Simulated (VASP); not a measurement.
# MgO (P6_3/mmc) in VASP: settings compared, part 3 of 3

VASP 6.6.1.

## (4) Single point, PBE

INCAR reads:

```
  PREC = Accurate
  ENCUT = 520
  EDIFF = 1E-7
  ISMEAR = 0
  SIGMA = 0.01
  LREAL = False
  LASPH = True
  NELM = 100
  ALGO = Normal
  ISIF = 2
  LWAVE = False
  LCHARG = False
  GGA = PE
  NBANDS = 16
```

KPOINTS reads:

```
regular mesh
0
Gamma
  9 9 4
```

POSCAR reads:

```
MgO
1.0
    2.9230552963      0.0000000000      0.0000000000
   -1.4615276482      2.5314401432      0.0000000000
    0.0000000000      0.0000000000      5.0921016484
Mg O
2 2
Direct
    0.0000000000      0.0000000000      0.0000000000
    0.0000000000      0.0000000000      0.5000000000
    0.3333333333      0.6666666667      0.2500000000
    0.6666666667      0.3333333333      0.7500000000
```

Potentials or basis: VASP PAW PBE potentials, release 64 (Mg, O).

The run is started by

```sh
$ cat potpaw_PBE.64/Mg/POTCAR potpaw_PBE.64/O/POTCAR > POTCAR
$ mpirun -np 1 vasp_std > vasp.out
```

OUTCAR:

```text
PREC = Accurate
   ENCUT = 520
   EDIFF = 1E-7
   ISMEAR = 0
   LREAL = False
   LASPH = True
   NELM = 100
   ISIF = 2
   GGA = PE

 ion  position               nearest neighbor table
   1  0.000  0.000  0.000-   3 2.11   4 2.11   3 2.11   4 2.11   4 2.11   3 2.11   2 2.55   2 2.55

   2  0.000  0.000  0.500-   3 2.11   4 2.11   3 2.11   4 2.11   4 2.11   3 2.11   1 2.55   1 2.55

   3  0.333  0.667  0.250-   1 2.11   2 2.11   1 2.11   2 2.11   1 2.11   2 2.11
   4  0.667  0.333  0.750-   1 2.11   2 2.11   1 2.11   2 2.11   1 2.11   2 2.11

  LATTYP: Found a hexagonal cell.
 ALAT       =     2.9230552963
 C/A-ratio  =     1.7420476632

  Lattice vectors:

 A1 = (   2.9230552963,   0.0000000000,   0.0000000000)
 A2 = (  -1.4615276482,   2.5314401432,   0.0000000000)
 A3 = (   0.0000000000,   0.0000000000,   5.0921016484)

Analysis of symmetry for initial positions (statically):
=====================================================================
 Subroutine PRICEL returns:
 Original cell was already a primitive cell.

 Routine SETGRP: Setting up the symmetry group for a
 hexagonal supercell.

 Subroutine GETGRP returns: Found 24 space group operations
 (whereof 12 operations were pure point group operations)
 out of a pool of 24 trial point group operations.

The static configuration has the point symmetry D_3d.
 The point group associated with its full space group is D_6h.

Analysis of symmetry for dynamics (positions and initial velocities):
=====================================================================
 Subroutine PRICEL returns:
 Original cell was already a primitive cell.

 Routine SETGRP: Setting up the symmetry group for a
 hexagonal supercell.

 Subroutine GETGRP returns: Found 24 space group operations
 (whereof 12 operations were pure point group operations)
 out of a pool of 24 trial point group operations.

The dynamic configuration has the point symmetry D_3d.
 The point group associated with its full space group is D_6h.

 Subroutine INISYM returns: Found 24 space group operations
 (whereof 12 operations are pure point group operations),
 and found     1 'primitive' translations

----------------------------------------------------------------------------------------

                                     Primitive cell

  volume of cell :      37.6792

  direct lattice vectors                    reciprocal lattice vectors
     2.923055296  0.000000000  0.000000000     0.342107794  0.197516027  0.000000000
    -1.461527648  2.531440143  0.000000000     0.000000000  0.395032054  0.000000000
     0.000000000  0.000000000  5.092101648     0.000000000  0.000000000  0.196382568

  length of vectors
     2.923055296  2.923055296  5.092101648     0.395032054  0.395032054  0.196382568

  position of ions in fractional coordinates (direct lattice)
     0.000000000  0.000000000  0.000000000
     0.000000000  0.000000000  0.500000000
     0.333333333  0.666666667  0.250000000
     0.666666667  0.333333333  0.750000000

  ion indices of the primitive-cell ions
   primitive index   ion index
                 1           1
                 2           2
                 3           3
                 4           4

----------------------------------------------------------------------------------------

 KPOINTS: regular mesh
[... 28 lines left out ...]
  0.333333  0.000000  0.000000      6.000000
  0.444444  0.000000  0.000000      6.000000
  0.111111  0.111111  0.000000      6.000000
[... 16 lines left out ...]
  0.333333  0.222222  0.250000     24.000000
  0.333333  0.333333  0.250000      4.000000
 [... further k-points ...]
   k-points           NKPTS =     36   k-points in BZ     NKDIM =     36   number of bands    NBANDS=     16
   number of dos      NEDOS =    301   number of ions     NIONS =      4
   total plane-waves  NPLWV =  23040
   dimension x,y,z NGX =    24 NGY =   24 NGZ =   40
   dimension x,y,z NGXF=    48 NGYF=   48 NGZF=   80
   ions per type =               2   2
   NGX,Y,Z   is equivalent  to a cutoff of  13.65, 13.65, 13.06 a.u.
   NGXF,Y,Z  is equivalent  to a cutoff of  27.30, 27.30, 26.12 a.u.
 SYSTEM =  unknown system
   PREC   = accura    normal or accurate (medium, high low for compatibility)
   ISTART =      0    job   : 0-new  1-cont  2-samecut
   ICHARG =      2    charge: 1-file 2-atom 10-const
   ISPIN  =      1    spin polarized calculation?
   LNONCOLLINEAR =      F non collinear calculations
   LSORBIT =      F    spin-orbit coupling
   LASPH  =      T    aspherical Exc in radial PAW
   ENCUT  =  520.0 eV  38.22 Ry    6.18 a.u.   5.43  5.43  9.47*2*pi/ulx,y,z
   NELM   =    100;   NELMIN=  2; NELMDL= -5     # of ELM steps
   EDIFF  = 0.1E-06   stopping-criterion for ELM
   LREAL  =      F    real-space projection
   EDIFFG = 0.1E-05   stopping-criterion for IOM
   NSW    =      0    number of steps for IOM
   IBRION =     -1    ionic relax: 0-MD 1-quasi-New 2-CG
   NFREE  =      0    steps in history (QN), initial steepest desc. (CG)
   ISIF   =      2    stress and relaxation
   ISYM   =      2    0-nonsym 1-usesym 2-fastsym
   POTIM  = 0.5000    time-step for ionic-motion
   TEBEG  =    0.0;   TEEND  =   0.0 temperature during run
   PSTRESS=    0.0 pullay stress
   NELECT =      16.0000    total number of electrons
   NUPDOWN=      -1.0000    fix difference up-down
   EMIN   =  10.00;   EMAX   =-10.00  energy-range for DOS
   EFERMI =   0.00;   METHOD = LEGACY
   ISMEAR =     0;   SIGMA  =   0.01  broadening in eV -4-tet -1-fermi 0-gaus
   EFERMI_NEDOS =   21; number of points for ismear=-14 and -15
   IALGO  =     38    algorithm
   IMIX   =      4    mixing-type and parameters
     AMIX     =   0.40;   BMIX     =  1.00
     AMIX_MAG =   1.60;   BMIX_MAG =  1.00
  volume/ion in A,a.u.               =       9.42        63.57
  Fermi-wavevector in a.u.,A,eV,Ry     =   1.230498  2.325304 20.600925  1.514125
  Thomas-Fermi vector in A             =   2.365344
   LORBIT       =      0    0 simple, 1 ext, 2 COOP (PROOUT), +10 PAW based schemes
   GGA     = PE    functional components
   LHFCALC =     F    Hartree Fock is set to
   AEXX    =    0.0000 exact exchange contribution
   IVDW    =     0    specifies the selected vdW correction
   LEPSILON=     F    determine dielectric tensor
   LRPA    =     F    only Hartree local field effects (RPA)
 non-spin polarized calculation
 Gauss-broadening in eV      SIGMA  =   0.01
  energy-cutoff  :      520.00
  volume of cell :       37.68
 maximum number of plane-waves:      1039
 NGX is ok and might be reduce to    24

 number of electron      15.9999995 magnetization

 Free energy of the ion-electron system (eV)
  ---------------------------------------------------
  ext. energy  EPLUGINS =         0.00000000
  ---------------------------------------------------
  free energy    TOTEN  =       -23.20409765 eV

  energy without entropy =      -23.20409765  energy(sigma->0) =      -23.20409765

 E-fermi :   3.3509     XC(G=0): -11.0249

 val. band max:        3.2973239555   @ k =   0.0000   0.0000   0.0000
 cond. band min:       7.7515809556   @ k =   0.0000   0.0000   0.0000
 fundamental gap:      4.4542570001
 Fermi energy:         3.3508815285

 k-point     1 :       0.0000    0.0000    0.0000
  band No.  band energies     occupation
      1     -14.0839      2.00000
      2     -12.9801      2.00000
      3      -1.6558      2.00000
      4       2.7769      2.00000
      5       2.7769      2.00000
      6       2.7910      2.00000
[... 433 lines left out ...]
      3      -0.1648      2.00000
      4      -0.0245      2.00000
      5      -0.0245      2.00000
      6       0.7906      2.00000
[... 8 lines left out ...]
     15      17.6702      0.00000
     16      21.8421      0.00000

 [... further k-points ...]

------------------------ aborting loop because EDIFF is reached ----------------------------------------

  FORCE on cell =-STRESS in cart. coord.  units (eV):
  Direction    XX          YY          ZZ          XY          YZ          ZX
  --------------------------------------------------------------------------------------
  -------------------------------------------------------------------------------------
  Total        1.1103028      1.1103028      1.3164078     -0.0000000     -0.0000000      0.0000000
  in kB       47.2117674     47.2117674     55.9756643     -0.0000000     -0.0000000      0.0000000
  external PRESSURE =      50.1330663 kB  Pullay stress =       0.0000000 kB

 VOLUME and BASIS-vectors are now :
 -----------------------------------------------------------------------------
  energy-cutoff  :      520.00
  volume of cell :       37.68
      direct lattice vectors                 reciprocal lattice vectors
     2.923055296  0.000000000  0.000000000     0.342107794  0.197516027  0.000000000
    -1.461527648  2.531440143  0.000000000     0.000000000  0.395032054  0.000000000
     0.000000000  0.000000000  5.092101648     0.000000000  0.000000000  0.196382568

 POSITION                                       TOTAL-FORCE (eV/Angst)
 -----------------------------------------------------------------------------------
      0.00000      0.00000      0.00000         0.000000      0.000000      0.000000
      0.00000      0.00000      2.54605         0.000000      0.000000      0.000000
     -0.00000      1.68763      1.27303        -0.000000     -0.000000     -0.000000
      1.46153      0.84381      3.81908        -0.000000      0.000000      0.000000
 -----------------------------------------------------------------------------------
    total drift:                               -0.000000      0.000000     -0.000000

  FREE ENERGIE OF THE ION-ELECTRON SYSTEM (eV)
  ---------------------------------------------------
  free  energy   TOTEN  =       -23.2040976540 eV

  energy  without entropy=      -23.2040976540  energy(sigma->0) =      -23.20409765
```

stdout:

```text
POSCAR found type information on POSCAR MgO
 POSCAR found :  2 types and       4 ions
 scaLAPACK will be used
 LDA part: xc-table for (Slater+PW92), standard interpolation
 POSCAR, INCAR and KPOINTS ok, starting setup
 FFT: planning ... GRIDC
 FFT: planning ... GRID_SOFT
 FFT: planning ... GRID
 WAVECAR not read
 entering main loop
```

It took 16 s on 1 thread of Intel Xeon 6975P-C (Granite Rapids), shared host; peak memory 0.15 GiB.

What came out:

- Free energy: -23.2041 eV
- Pressure: 5.0 GPa
- Band gap on the k mesh: 4.45 eV

Stress tensor (GPa, compression positive):
```
4.72 0.00 0.00
0.00 4.72 0.00
0.00 0.00 5.60
```

Caveat: the cell stands under pressure.

## (5) Single point, HSE06

POSCAR is that of step 4.

INCAR.step1 reads:

```
SYSTEM = MgO
PREC     = Accurate       ! precision mode
ENCUT    = 520            ! plane-wave cutoff, eV
EDIFF    = 1E-5           ! SCF threshold, eV
ISMEAR   = 0              ! smearing method
SIGMA    = 0.01           ! smearing width, eV
LREAL    = .FALSE.        ! projectors in reciprocal space
LASPH    = .TRUE.         ! aspherical terms in the spheres
NELM     = 60             ! most SCF steps
ALGO     = Normal         ! electronic algorithm
ISIF     = 2              ! what is computed and relaxed
LWAVE    = .TRUE.         ! write WAVECAR
NBANDS   = 16             ! bands
GGA      = PE             ! functional
```

INCAR.step2 reads:

```
SYSTEM = MgO
PREC     = Accurate       ! precision mode
ENCUT    = 520            ! plane-wave cutoff, eV
EDIFF    = 1E-6           ! SCF threshold, eV
ISMEAR   = 0              ! smearing method
SIGMA    = 0.01           ! smearing width, eV
LREAL    = .FALSE.        ! projectors in reciprocal space
LASPH    = .TRUE.         ! aspherical terms in the spheres
NELM     = 60             ! most SCF steps
ALGO     = Normal         ! electronic algorithm
ISIF     = 2              ! what is computed and relaxed
LWAVE    = .FALSE.        ! write WAVECAR
LCHARG   = .TRUE.         ! write CHGCAR
GGA      = PE             ! functional
LHFCALC  = .TRUE.         ! exact exchange
HFSCREEN = 0.2079         ! screening, 1/A
PRECFOCK = Normal       
LELF     = .TRUE.         ! ELF
LVHAR    = .TRUE.       
NBANDS   = 16             ! bands
ISTART   = 1
```

KPOINTS reads:

```
regular mesh
0
G
  6 6 4
  0 0 0
```

Potentials or basis: VASP PAW PBE potentials, release 64 (Mg, O).

The run is started by

```sh
$ cat potpaw_PBE.64/Mg/POTCAR potpaw_PBE.64/O/POTCAR > POTCAR
$ cp INCAR.step1 INCAR
$ mpirun -np 1 vasp_std > vasp.out
$ cp INCAR.step2 INCAR
$ mpirun -np 1 vasp_std > vasp.out
```

OUTCAR:

```text
SYSTEM = MgO
   PREC = Accurate
   ENCUT = 520
   EDIFF = 1E-6
   ISMEAR = 0
   LREAL = .FALSE.
   LASPH = .TRUE.
   NELM = 60
   ISIF = 2
   GGA = PE
   LHFCALC = .TRUE.
   HFSCREEN = 0.2079
   PRECFOCK = Normal
   ISTART = 1

 ion  position               nearest neighbor table
   1  0.000  0.000  0.000-   3 2.11   4 2.11   3 2.11   4 2.11   4 2.11   3 2.11   2 2.55   2 2.55

   2  0.000  0.000  0.500-   3 2.11   4 2.11   3 2.11   4 2.11   4 2.11   3 2.11   1 2.55   1 2.55

   3  0.333  0.667  0.250-   1 2.11   2 2.11   1 2.11   2 2.11   1 2.11   2 2.11
   4  0.667  0.333  0.750-   1 2.11   2 2.11   1 2.11   2 2.11   1 2.11   2 2.11

  LATTYP: Found a hexagonal cell.
 ALAT       =     2.9230552963
 C/A-ratio  =     1.7420476632

  Lattice vectors:

 A1 = (   2.9230552963,   0.0000000000,   0.0000000000)
 A2 = (  -1.4615276482,   2.5314401432,   0.0000000000)
 A3 = (   0.0000000000,   0.0000000000,   5.0921016484)

Analysis of symmetry for initial positions (statically):
=====================================================================
 Subroutine PRICEL returns:
 Original cell was already a primitive cell.

 Routine SETGRP: Setting up the symmetry group for a
 hexagonal supercell.

 Subroutine GETGRP returns: Found 24 space group operations
 (whereof 12 operations were pure point group operations)
 out of a pool of 24 trial point group operations.

The static configuration has the point symmetry D_3d.
 The point group associated with its full space group is D_6h.

Analysis of symmetry for dynamics (positions and initial velocities):
=====================================================================
 Subroutine PRICEL returns:
 Original cell was already a primitive cell.

 Routine SETGRP: Setting up the symmetry group for a
 hexagonal supercell.
[... 131 lines left out ...]
   GGA     = PE    functional components
   LHFCALC =     T    Hartree Fock is set to
   PRECFOCK=normal    Normal, Fast or Accurate (Low or Medium for compatibility)
   ENCUT4O =  -1.0   cutoff for four orbital integrals eV
   NKREDX  =     1    reduce k-point grid by
   NKREDY  =     1    reduce k-point grid by
   NKREDZ  =     1    reduce k-point grid by
   AEXX    =    0.2500 exact exchange contribution
   HFSCREEN=    0.2079 screening length (either q_TF or 0.3 A-1)
   HFSCREENC=   0.2079 screening length for correlation (either q_TF or 0.3 A-1)
   ENCUTFOCK=  -1.0 apply spherical cutoff to Coloumb kernel
   IVDW    =     0    specifies the selected vdW correction
   LEPSILON=     F    determine dielectric tensor
   LRPA    =     F    only Hartree local field effects (RPA)
 non-spin polarized calculation
 Gauss-broadening in eV      SIGMA  =   0.01
  energy-cutoff  :      520.00
  volume of cell :       37.68
 maximum number of plane-waves:      1039
 NGX is ok and might be reduce to    24

 number of electron      15.9999995 magnetization

 Free energy of the ion-electron system (eV)
  ---------------------------------------------------
  ext. energy  EPLUGINS =         0.00000000
  ---------------------------------------------------
  free energy    TOTEN  =       -27.79349703 eV

  energy without entropy =      -27.79349703  energy(sigma->0) =      -27.79349703

 E-fermi :   2.1654     XC(G=0):  -9.0540

 val. band max:        2.0537213746   @ k =   0.0000   0.0000   0.0000
 cond. band min:       8.2128433047   @ k =   0.0000   0.0000   0.0000
 fundamental gap:      6.1591219301
 Fermi energy:         2.1654034795

 k-point     1 :       0.0000    0.0000    0.0000
  band No.  band energies     occupation
      1     -16.8838      2.00000
      2     -15.7271      2.00000
      3      -3.1929      2.00000
      4       1.4854      2.00000
      5       1.4854      2.00000
      6       1.5554      2.00000
[... 376 lines left out ...]
      3      -1.7433      2.00000
      4      -1.7433      2.00000
      5      -1.1664      2.00000
      6      -1.1664      2.00000
[... 8 lines left out ...]
     15      19.9621      0.00000
     16      19.9621      0.00000

------------------------ aborting loop because EDIFF is reached ----------------------------------------

  FORCE on cell =-STRESS in cart. coord.  units (eV):
  Direction    XX          YY          ZZ          XY          YZ          ZX
  --------------------------------------------------------------------------------------
  -------------------------------------------------------------------------------------
  Total       -0.1436863     -0.1436863     -0.1381844      0.0000000      0.0000000      0.0000000
  in kB       -6.1097598     -6.1097597     -5.8758131      0.0000000      0.0000000      0.0000000
  external PRESSURE =      -6.0317775 kB  Pullay stress =       0.0000000 kB

 VOLUME and BASIS-vectors are now :
 -----------------------------------------------------------------------------
  energy-cutoff  :      520.00
  volume of cell :       37.68
      direct lattice vectors                 reciprocal lattice vectors
     2.923055296  0.000000000  0.000000000     0.342107794  0.197516027  0.000000000
    -1.461527648  2.531440143  0.000000000     0.000000000  0.395032054  0.000000000
     0.000000000  0.000000000  5.092101648     0.000000000  0.000000000  0.196382568

 POSITION                                       TOTAL-FORCE (eV/Angst)
 -----------------------------------------------------------------------------------
      0.00000      0.00000      0.00000         0.000000      0.000000     -0.000000
      0.00000      0.00000      2.54605         0.000000      0.000000     -0.000000
     -0.00000      1.68763      1.27303        -0.000000      0.000000      0.000000
      1.46153      0.84381      3.81908         0.000000     -0.000000      0.000000
 -----------------------------------------------------------------------------------
    total drift:                               -0.000000     -0.000000     -0.000095

  FREE ENERGIE OF THE ION-ELECTRON SYSTEM (eV)
  ---------------------------------------------------
  free  energy   TOTEN  =       -27.7934970342 eV

  energy  without entropy=      -27.7934970342  energy(sigma->0) =      -27.79349703
```

OSZICAR.step1:

```text
N       E                     dE             d eps       ncg     rms          rms(c)
DAV:   1     0.440212613489E+02    0.44021E+02   -0.80082E+03   744   0.901E+02
DAV:   2    -0.239683060825E+02   -0.67990E+02   -0.63813E+02   920   0.192E+02
DAV:   3    -0.263155546223E+02   -0.23472E+01   -0.23446E+01   760   0.339E+01
DAV:   4    -0.263229537591E+02   -0.73991E-02   -0.73990E-02   888   0.221E+00
DAV:   5    -0.263229858819E+02   -0.32123E-04   -0.32123E-04   768   0.141E-01    0.102E+01
DAV:   6    -0.232373361526E+02    0.30856E+01   -0.78461E+00   672   0.224E+01    0.314E+00
DAV:   7    -0.232166204422E+02    0.20716E-01   -0.14153E-01   704   0.308E+00    0.197E+00
DAV:   8    -0.232053132494E+02    0.11307E-01   -0.67641E-02   680   0.285E+00    0.449E-01
DAV:   9    -0.232037667723E+02    0.15465E-02   -0.10238E-03   832   0.312E-01    0.240E-01
DAV:  10    -0.232035412667E+02    0.22551E-03   -0.20607E-03   768   0.365E-01    0.451E-02
DAV:  11    -0.232035314690E+02    0.97977E-05   -0.43533E-05   728   0.633E-02
   1 F= -.23203531E+02 E0= -.23203531E+02  d E =-.684331E-30
```

It took 29 min on 1 thread of Intel Xeon 6975P-C (Granite Rapids), shared host; peak memory 0.28 GiB.

Results:

* Free energy: -27.7935 eV
* Pressure: -0.6 GPa
* Band gap on the k mesh: 6.16 eV

Caveat: the PAW data sets were made with another functional, which shifts forces and pressure a little.

## (6) The runs side by side

| level | potentials or basis | k mesh | grid for exact exchange (PRECFOCK) | share of exact exchange | screening parameter | gap on the mesh (eV) | pressure (GPa) |
| --- | --- | --- | --- | --- | --- | --- | --- |
| LDA | VASP PAW LDA potentials, release 64 (Mg, O) | 6 × 6 × 4 | - | - | - | 4.37 | -6.7 |
| r2SCAN | VASP PAW PBE potentials, release 64 (Mg, O) | 6 × 6 × 4 | - | - | - | 5.31 | -1.1 |
| PBE | VASP PAW PBE potentials, release 64 (Mg, O) | 9 × 9 × 4 | - | - | - | 4.45 | 5.0 |
| HSE06 | VASP PAW PBE potentials, release 64 (Mg, O) | 6 × 6 × 4 | Normal | 0.25 | 0.2079 1/Å | 6.16 | -0.6 |

Alike in all rows: task single point; no spin polarisation; cell as given; cutoff (eV) 520; smearing gaussian 0.01 eV.

Caveats: the PAW data sets were made with another functional, which shifts forces and pressure a little (at least some runs); the cell stands under tension (at least some runs); the cell stands under pressure (at least some runs).

Total energies depend on the potentials used, so only differences within one code and one set of settings carry meaning.
